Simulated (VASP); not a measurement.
Hf2ZrC3, 6 atoms in the cell. It takes space group P4/mmm (No. 123, tetragonal). The conventional cell has a = 3.919 Å, b = 3.919 Å, c = 6.566 Å, α = 90.00°, β = 90.00°, γ = 90.00°. Zr (site symmetry 4/mmm) has 6 C at 2.12 to 2.77 Å within 2.8 Å. Within 3.0 Å of Hf (site symmetry mmm) lie 4 C at 2.28 Å and 4 Hf at 2.77 Å. Within 4.0 Å of C (site symmetry 4/mmm) lie 4 Zr at 2.77 Å and 12 C at 3.49 to 3.92 Å and 8 Hf at 3.82 Å. C (site symmetry 4mm) has 1 Zr at 2.12 Å and 4 Hf at 2.28 Å and 1 C at 2.32 Å within 2.8 Å. The cell was generated, and may not be a known phase.

* Program: VASP 6.6.1
* Task: single point
* Functional: PBE
* Potentials or basis: VASP PAW PBE potentials, release 64 (Zr_sv, Hf_pv, C)
* Cutoff: 600 eV
* k mesh: 5 × 5 × 2
* Occupations: gaussian, width 0.2 eV
* Spin: no spin polarisation
* Dipole correction: no
* Further INCAR settings: ALGO = Normal; EDIFF = 1e-06; NBANDS = 31

Potentials or basis: VASP PAW PBE potentials, release 64 (Zr_sv, Hf_pv, C).

Command:

```bash
$ cat potpaw_PBE.64/Zr_sv/POTCAR potpaw_PBE.64/Hf_pv/POTCAR potpaw_PBE.64/C/POTCAR > POTCAR
$ mpirun -np 1 vasp_std > vasp.out
```

Hardware: 1 thread of Intel Xeon 8481C (shared host).

Question: How long does it take, and how much memory?

Answer: Wall time 51 s on 1 thread of Intel Xeon 8481C (shared host), peak memory 0.24 GiB. Counts: scf iterations 16, k points 12.
